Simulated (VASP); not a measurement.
Here is a VASP 6.6.1 calculation.

The input INCAR:

```
PREC     = Accurate       # precision mode
ENCUT    = 520            # plane-wave cutoff, eV
EDIFF    = 1E-6           # SCF threshold, eV
ISMEAR   = 0              # smearing method
SIGMA    = 0.03           # smearing width, eV
LREAL    = Auto         
LASPH    = T              # aspherical terms in the spheres
NELM     = 120            # most SCF steps
ALGO     = Normal         # electronic algorithm
ISIF     = 2              # what is computed and relaxed
LWAVE    = F              # write WAVECAR
LCHARG   = F              # write CHGCAR
NBANDS   = 371            # bands
GGA_COMPAT= F            
NELMDL   = -8
```

Contents of KPOINTS:

```
regular mesh
0
Gamma
  1 1 1
```

POSCAR

```
Zn36H2O37
1.0
    9.7500000000      0.0000000000      0.0000000000
    0.0000000000     10.4140000000      0.0000000000
    0.0000000000      0.0000000000     22.0673593120
Zn O H
36 37 2
Direct
    0.1666666700      0.0000000000      0.1132895000
    0.0000000000      0.2500000000      0.1558045100
   -0.0012482300     -0.0002535500      0.2432519700
    0.1651258200      0.2556637200      0.2824705800
    0.1596828600      0.0022056400      0.3713619100
   -0.0004765200      0.2718465400      0.3978036900
    0.1666666700      0.5000000000      0.1132895000
    0.0000000000      0.7500000000      0.1558045100
   -0.0015057700      0.5062472400      0.2429570900
    0.1690341600      0.7512740400      0.2865322200
    0.1655206000      0.5066932800      0.3742189000
   -0.0028487100      0.7667458700      0.4018935900
    0.5000000000      0.0000000000      0.1132895000
    0.3333333300      0.2500000000      0.1558045100
    0.3306310900      0.0040299700      0.2413196000
    0.5004683400      0.2513132400      0.2811283800
    0.5112006500     -0.0018213000      0.3675085700
    0.3355753900      0.2785236600      0.3959956200
    0.5000000000      0.5000000000      0.1132895000
    0.3333333300      0.7500000000      0.1558045100
    0.3330039800      0.5032096500      0.2425683600
    0.5004119700      0.7550396800      0.2784625700
    0.5046635400      0.5072295800      0.3697124200
    0.3489479200      0.7361568700      0.4155753400
    0.8333333300      0.0000000000      0.1132895000
    0.6666666700      0.2500000000      0.1558045100
    0.6713331800      0.0019968800      0.2422421300
    0.8345400200      0.2542490100      0.2831894100
    0.8320025700     -0.0035940900      0.3771894400
    0.6659785300      0.2676074100      0.3975101600
    0.8333333300      0.5000000000      0.1132895000
    0.6666666700      0.7500000000      0.1558045100
    0.6681152500      0.5031109100      0.2426356600
    0.8288150200      0.7515925600      0.2886613000
    0.8301565400      0.5065791600      0.3764133200
    0.6449269300      0.7606635000      0.4177139500
    0.1666666700      0.1885000000      0.1132895000
    0.0000000000      0.4385000000      0.1558045100
    0.0001717300      0.1902798800      0.2431036800
    0.1656917500      0.4453945100      0.2852133200
    0.1691344100      0.1921568300      0.3712767700
   -0.0001890100      0.4476946300      0.4128920700
    0.1666666700      0.6885000000      0.1132895000
    0.0000000000      0.9385000000      0.1558045100
   -0.0012757300      0.6957786500      0.2459467700
    0.1679878800      0.9427953300      0.2855487700
    0.1731345300      0.6988045500      0.3761268100
    0.0026882200      0.9450927100      0.4154968500
    0.5000000000      0.1885000000      0.1132895000
    0.3333333300      0.4385000000      0.1558045100
    0.3311596000      0.1928831600      0.2428693000
    0.5003161800      0.4401074200      0.2823995100
    0.4974322300      0.1886881600      0.3695752200
    0.3364906700      0.4534623100      0.4116937800
    0.5000000000      0.6885000000      0.1132895000
    0.3333333300      0.9385000000      0.1558045100
    0.3295822300      0.6920502600      0.2417931000
    0.4990920600      0.9460151500      0.2814449200
    0.5019484800      0.6935617100      0.3602805100
    0.3355096800      0.9381892400      0.4114824500
    0.8333333300      0.1885000000      0.1132895000
    0.6666666700      0.4385000000      0.1558045100
    0.6688476300      0.1914844900      0.2428733100
    0.8336186200      0.4444517400      0.2861837400
    0.8342664500      0.1890710100      0.3707492900
    0.6634511300      0.4430166600      0.4131827000
    0.8333333300      0.6885000000      0.1132895000
    0.6666666700      0.9385000000      0.1558045100
    0.6708287600      0.6919069800      0.2416976000
    0.8338599900      0.9423620700      0.2865387900
    0.8230592100      0.6971841200      0.3778168000
    0.6639177500      0.9444545200      0.4139187900
    0.4900884400      0.7284776500      0.4806980400
    0.4935202100      0.6427966200      0.4980937500
    0.3441038300      0.9660302500      0.4533367900
```

Potentials or basis: VASP PAW LDA potentials, release 64 (Zn, O, H).

Launch:

```sh
$ cat potpaw_LDA.64/Zn/POTCAR potpaw_LDA.64/O/POTCAR potpaw_LDA.64/H/POTCAR > POTCAR
$ mpirun -np 1 vasp_gam > vasp.out
```

Question: What does it give for the largest force?

Answer: 2.091 eV/Å.

Question: What does it give for the band gap on the k mesh?

Answer: 0.66 eV.

Forces on the atoms (eV/Å):
```
Zn  -0.023  1.312  1.592
Zn  -0.005 -0.773 -0.640
Zn   0.001  0.027  0.016
Zn   0.011  0.002 -0.011
Zn  -0.006 -0.029  0.022
Zn  -0.005  0.119 -0.293
Zn   0.012  1.324  1.612
Zn  -0.028 -0.820 -0.452
Zn   0.003  0.016  0.030
Zn  -0.003  0.039 -0.029
Zn   0.017 -0.004  0.061
Zn  -0.002  0.164 -0.288
Zn   0.021  1.309  1.620
Zn  -0.015 -0.709 -0.724
Zn   0.019  0.011  0.011
Zn  -0.004  0.020 -0.004
Zn  -0.001 -0.009  0.051
Zn  -0.010  0.098 -0.282
Zn   0.004  1.312  1.628
Zn  -0.062 -0.791 -0.718
Zn   0.001  0.027 -0.004
Zn   0.005 -0.032  0.093
Zn  -0.018  0.031  0.052
Zn   0.246  0.135 -0.180
Zn   0.002  1.308  1.602
Zn   0.021 -0.734 -0.685
Zn  -0.023  0.024  0.009
Zn  -0.004 -0.001 -0.002
Zn  -0.005 -0.004  0.032
Zn   0.006  0.125 -0.295
Zn  -0.015  1.332  1.599
Zn   0.086 -0.783 -0.698
Zn  -0.002  0.030  0.001
Zn   0.005  0.043 -0.043
Zn   0.000 -0.011  0.055
Zn  -0.229  0.152 -0.219
O    0.001 -0.702  0.580
O   -0.009  0.179 -0.548
O    0.004  0.016  0.022
O    0.006 -0.038 -0.046
O   -0.021  0.098 -0.060
O   -0.002 -0.189 -0.521
O   -0.081 -0.689  0.572
O    0.013  0.147 -0.608
O    0.013 -0.060  0.030
O   -0.017 -0.005 -0.015
O   -0.048 -0.048 -0.029
O   -0.025 -0.192 -0.559
O   -0.007 -0.700  0.597
O   -0.025  0.125 -0.716
O    0.012 -0.009  0.004
O    0.005 -0.008 -0.017
O    0.038  0.110 -0.057
O   -0.022 -0.188 -0.504
O   -0.007 -0.675  0.567
O   -0.039  0.164 -0.768
O    0.025 -0.007  0.000
O    0.027 -0.034  0.002
O   -0.028 -0.050  0.099
O   -0.024 -0.222 -0.689
O    0.008 -0.700  0.578
O    0.031  0.112 -0.711
O   -0.010 -0.003  0.013
O   -0.007 -0.038 -0.070
O   -0.011  0.112 -0.023
O    0.014 -0.164 -0.532
O    0.086 -0.702  0.553
O    0.037  0.169 -0.730
O   -0.034 -0.005  0.010
O   -0.007 -0.031 -0.053
O    0.104 -0.013 -0.063
O   -0.005 -0.189 -0.467
O   -0.053  0.355 -0.802
H    0.016 -0.277  0.116
H    0.039  0.094  0.326
```

Caveat: the k points lie up to 0.64 Å⁻¹ apart; there is no dipole correction, which matters where the two faces differ; semilocal functionals underestimate gaps, and a narrow one can read as zero.

Timing: the LDA single point behind this (75 atoms in its input) took 63 min of wall time on one MPI rank of AMD EPYC 7R13. The host was shared, so the time is rough.
